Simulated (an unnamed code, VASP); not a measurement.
**WC: VASP beside the unnamed code**

```
W C
1.0
     0.00000    2.17267    2.17267
     2.17267    0.00000    2.17267
     2.17267    2.17267    0.00000
W C
1 1
Direct
  0.50000 0.50000 0.50000
  0.00000 0.00000 0.00000
```

Alike in both runs: functional PBEsol; k mesh 16 × 16 × 16; occupations gaussian, width 0.1 eV; no spin polarisation.

The unnamed code relaxed the structure, and its values are those at the end. VASP's run is a single point on that final structure, the one shown.

|  | VASP | unnamed code |
| --- | --- | --- |
| version | VASP 6.6.1 | unnamed code |
| potentials or method | VASP PAW PBE potentials, release 64 (W_sv, C_h) | scalar-relativistic, plane waves, PAW |
| plane-wave cutoff (eV) | 1300 | 420 |
| valence electrons in the cell | 18 | 18 |

|  | VASP | unnamed code | unnamed code less VASP |
| --- | --- | --- | --- |
| gap on the k mesh at the Fermi level (eV) | none | none | - |
| pressure (GPa) | 1.0 | 0.0 | -1.02 |

VASP's potentials were made for PBE, not for PBEsol. A gap of «none» marks a metal or a gap that the smearing closes. The functional is the same, so the differences come from potentials, cutoffs and numerics.

Neither program's run includes spin-orbit coupling.

How long it took:

- unnamed code: 19 s of wall time on 1 thread of a virtual AMD Turin (Zen 5), started by `dft run input.yaml --threads 1 --pin off --max-ram 2560MiB --backend cpu --events-out ev --progress --plain --runs-dir out`.

Each run was timed once on a shared host, so it is rough. The unnamed code's time covers its whole relaxation, of 4 steps. The unnamed code was a development build. These times show the scale of the cost.
